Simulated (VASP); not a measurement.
Crystal: FeO.

```
Fe O
1.0
    -1.56940    1.56940    2.04086
     1.56940   -1.56940    2.04086
     1.56940    1.56940   -2.04086
Fe O
1 1
Direct
  0.00000 0.00000 0.00000
  0.50000 0.50000 0.00000
```

Base run:

```yaml
Program: VASP 6.6.1
Functional: LDA
Potentials_or_basis: VASP PAW LDA potentials, release 64 (Fe, O)
Cutoff: 520 eV
k_mesh: 12 × 12 × 12
Occupations: fermi-dirac, width 0.05 eV
Spin: collinear spin, ferromagnetic start
Starting_moments: "[3.0, 0.0] μB"
```

Its results: pressure -14.8 GPa; net moment 3.91 μB per cell; site moments Fe +3.50; O +0.30 μB.

Problem. The run is repeated on the same cell with these changes: functional from LDA to PBEsol; potentials or basis from VASP PAW LDA potentials, release 64 (Fe, O) to VASP PAW PBE potentials, release 64 (Fe, O). What comes out?

Solution. Pressure -6.7 GPa; net moment 3.99 μB per cell; site moments Fe +3.60; O +0.31 μB.

Caveats: a cell with one magnetic atom can't hold antiferromagnetic order, which such compounds often take; the stress differs along the axes, from -17 to -11 GPa (at least some runs); the stress differs along the axes, from -10 to -1 GPa (at least some runs); the PAW data sets were made with another functional, which shifts forces and pressure a little (at least some runs).

Wall time of the runs with 2 atoms in the input: LDA single point, 34 s on one MPI rank of Intel Xeon 6975P-C (Granite Rapids); PBEsol single point, 88 s on one MPI rank of Intel Xeon Platinum 8259CL (Skylake/Cascade Lake). Launch command: `mpirun -np 1 vasp_std > vasp.out`. Each time covers all that its run computed. The hosts were shared with other jobs.
